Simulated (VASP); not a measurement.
Input of a VASP 6.6.1 run:

INCAR

```
ALGO = Normal
EDIFF = 1E-6
ENCUT = 520
GGA = PS
ISIF = 2
ISMEAR = 0
LASPH = True
LCHARG = False
LREAL = False
LWAVE = False
NBANDS = 13
NELM = 100
PREC = Accurate
SIGMA = 0.1
```

KPOINTS

```
k-points
0
Gamma
  16 16 16
```

POSCAR

```
Sn
1.0
   -1.7309360216      1.7309360216      2.0709804568
    1.7309360216     -1.7309360216      2.0709804568
    1.7309360216      1.7309360216     -2.0709804568
Sn
1
Direct
    0.0000000000      0.0000000000      0.0000000000
```

Potentials or basis: VASP PAW PBE potentials, release 64 (Sn_d).

Run with:

```console
$ cat potpaw_PBE.64/Sn_d/POTCAR > POTCAR
$ mpirun -np 1 vasp_std > vasp.out
```

Task: Predict the band gap on the k mesh.

Result: Zero (bands 7 and 8 overlap by 10.91 eV).

Task: Predict the pressure.

Result: 3.8 GPa.

Caveat: the cell stands under pressure; the PAW data sets were made with another functional, which shifts forces and pressure a little; spin-orbit coupling is left out, which moves the levels of the heavy elements.

Time and hardware: the PBEsol single point behind this took 45 s (wall time) on one MPI rank of Intel Xeon Platinum 8259CL (Skylake/Cascade Lake). The host was shared with other jobs.
